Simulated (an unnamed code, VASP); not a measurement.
# Two plane-wave programs on Zr3H

```
CELL_PARAMETERS angstrom
3.25008 0.00000 0.00000
-1.62504 2.81465 0.00000
0.00000 0.00000 16.07361
ATOMIC_POSITIONS crystal
Zr 0.33333 0.66667 0.99430
Zr 0.66667 0.33333 0.17306
Zr 0.33333 0.66667 0.33524
Zr 0.66667 0.33333 0.49430
Zr 0.33333 0.66667 0.67306
Zr 0.66667 0.33333 0.83524
H 0.33333 0.66667 0.12239
H 0.66667 0.33333 0.62239
```

Alike in both runs: task single point; functional PBE; k mesh 6 × 6 × 2; occupations gaussian, width 0.2 eV; no spin polarisation.

```csv
,VASP,unnamed code
version,VASP 6.6.1,unnamed code
potentials or method,"VASP PAW PBE potentials, release 64 (Zr_sv, H)","scalar-relativistic, plane waves, PAW"
plane-wave cutoff (eV),520,420
valence electrons in the cell,74,74
```

```csv
,VASP,unnamed code,unnamed code less VASP
gap on the k mesh at the Fermi level (eV),none,none,-
pressure (GPa),0.1,0.1,0.00
rms of the force components (eV/Å),0.023,0.022,-0.0004
```

Atom by atom the forces differ by 0.001 eV/Å (rms over components). A gap of «none» marks a metal or a gap that the smearing closes.

The k mesh is coarse, so the values compare programs but aren't converged.

Cost of the runs:

- unnamed code: 4.1 s of wall time on 1 thread of an Intel Xeon 6975P-C (Granite Rapids), started by `dft run input.yaml --threads 1 --pin off --max-ram 2560MiB --backend cpu --events-out ev --progress --plain --runs-dir out`.

Each time is that of a single run on a host shared with other jobs, which can slow it. A run may also have computed things that aren't shown. The unnamed code was a development build.
